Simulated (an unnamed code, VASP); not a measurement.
## Al3B2W in VASP and in the unnamed code

The input INCAR:

```
SYSTEM = Al3B2W
ALGO = Normal
EDIFF = 1E-7
EDIFFG = -0.08
ENCUT = 500
GGA = PE
GGA_COMPAT = .FALSE.
IBRION = 2
ISIF = 3
ISMEAR = 0
LASPH = .TRUE.
LCHARG = .FALSE.
LREAL = .FALSE.
LWAVE = .FALSE.
NELM = 120
NELMIN = 4
NSW = 36
PREC = Accurate
SIGMA = 0.2
```

Contents of KPOINTS:

```
k-points
0
G
  6 6 2
  0 0 0
```

The input POSCAR:

```
Al3B2W
1.0
    3.3549533700      0.0000000000      0.0000000000
   -1.6774766800      2.9054748400      0.0000000000
    0.0000000000      0.0000000000      8.1265984900
Al B W
3 2 1
Direct
    0.3333333300      0.6666666700      0.1643901200
    0.6666666700      0.3333333300      0.8356098800
    0.0000000000      0.0000000000      0.5000000000
    0.3333333300      0.6666666700      0.6584866600
    0.6666666700      0.3333333300      0.3415133400
    0.0000000000      0.0000000000      0.0000000000
```

Input for the unnamed code:

```yaml
crystal:
  lattice:
    - [3.35495337, 0.0, 0.0]
    - [-1.67747668, 2.90547484, 0.0]
    - [0.0, 0.0, 8.12659849]
  atoms:
    - { symbol: Al, position: [0.33333333, 0.66666667, 0.16439012] }
    - { symbol: Al, position: [0.66666667, 0.33333333, 0.83560988] }
    - { symbol: Al, position: [0.0, 0.0, 0.5] }
    - { symbol: B, position: [0.33333333, 0.66666667, 0.65848666] }
    - { symbol: B, position: [0.66666667, 0.33333333, 0.34151334] }
    - { symbol: W, position: [0.0, 0.0, 0.0] }
basis:
  ecutwfc: 420
kpoints:
  mp_grid: { grid: [6, 6, 2] }
hamiltonian:
  xc: pbe
scf:
  occupations: { method: gaussian, width: 0.2 }
  lower_state_search: "off"
output:
  forces: true
  stress: true
  eigenvalues: true
relax:
  adjacent_minimum: "off"
  f_tol: 0.08
  max_steps: 16
  cell: { stress_tol: 0.8 }
```

Change from the starting cell: species swapped into the Y3GeS2 type (P-3m1, No. 164).

Alike in both runs: task relaxation of cell and atoms; functional PBE; k mesh 6 × 6 × 2; occupations gaussian, width 0.2 eV; no spin polarisation.

|  | VASP | unnamed code |
| --- | --- | --- |
| version | VASP 6.6.1 | unnamed code |
| potentials or method | VASP PAW PBE potentials, release 64 (Al, B, W_sv) | scalar-relativistic, plane waves, PAW |
| plane-wave cutoff (eV) | 500 | 420 |
| valence electrons in the cell | 29 | 29 |

|  | VASP | unnamed code | unnamed code less VASP |
| --- | --- | --- | --- |
| gap on the k mesh at the Fermi level, each at its own relaxed structure (eV) | none | none | - |
| relaxed volume (Å³/atom) | 12.89 | 12.84 | -0.049 |
| relaxed length of the cell vector where the two differ most in proportion (Å) | 3.474 | 3.465 | -0.0085 |

A gap of «none» marks a metal or a gap that the smearing closes.

The k mesh is coarse, so the values compare programs but aren't converged. Spin-orbit coupling is off throughout.

Time and hardware:

- unnamed code: 13 s of wall time on 1 thread of an Arm Neoverse V2, started by `dft run input.yaml --threads 1 --pin off --max-ram 2560MiB --backend cpu --events-out ev --progress --plain --runs-dir out`.

Each time is that of a single run on a host shared with other jobs, which can slow it. The unnamed code's time covers its whole relaxation, of 8 steps. The unnamed code was a development build. These times show the scale of the cost.
